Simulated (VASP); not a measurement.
The system is CoO (zincblende type).

```
CELL_PARAMETERS angstrom
0.00000 2.24956 2.24956
2.24956 0.00000 2.24956
2.24956 2.24956 0.00000
ATOMIC_POSITIONS crystal
Co 0.00000 0.00000 0.00000
O 0.25000 0.25000 0.25000
```

Program: VASP 6.6.1. Alike in all runs: potentials or basis VASP PAW PBE potentials, release 64 (Co, O); cell as given; k mesh 13 × 13 × 13; cutoff (eV) 520; smearing fermi-dirac 0.05 eV.

Q: Order these runs on this cell by their pressure, lowest first.
A. level PBE; spin non-collinear, typed start, SOC
B. level PBEsol; spin collinear, ferromagnetic start
C. level PBE; spin off

A: C (-13.8 GPa), B (-8.2 GPa), A (-0.1 GPa).

Caveats: the cell stands under tension (at least some runs); a cell with one magnetic atom can't hold antiferromagnetic order, which such compounds often take (at least some runs); an odd number of electrons without spin polarisation forces a metal (at least some runs); a magnetic or distorted state may lie lower (at least some runs); the PAW data sets were made with another functional, which shifts forces and pressure a little (at least some runs).

Run times: 3 timed runs behind this (inputs of 2 atoms) took 8.2 s to 6.3 min of wall time each, on one MPI rank of Intel Xeon 6975P-C (Granite Rapids). For example: PBE single point, 8.2 s; PBE single point with spin-orbit coupling, 6.3 min. The times give a sense of scale, and aren't a controlled comparison. The hosts were shared with other jobs.
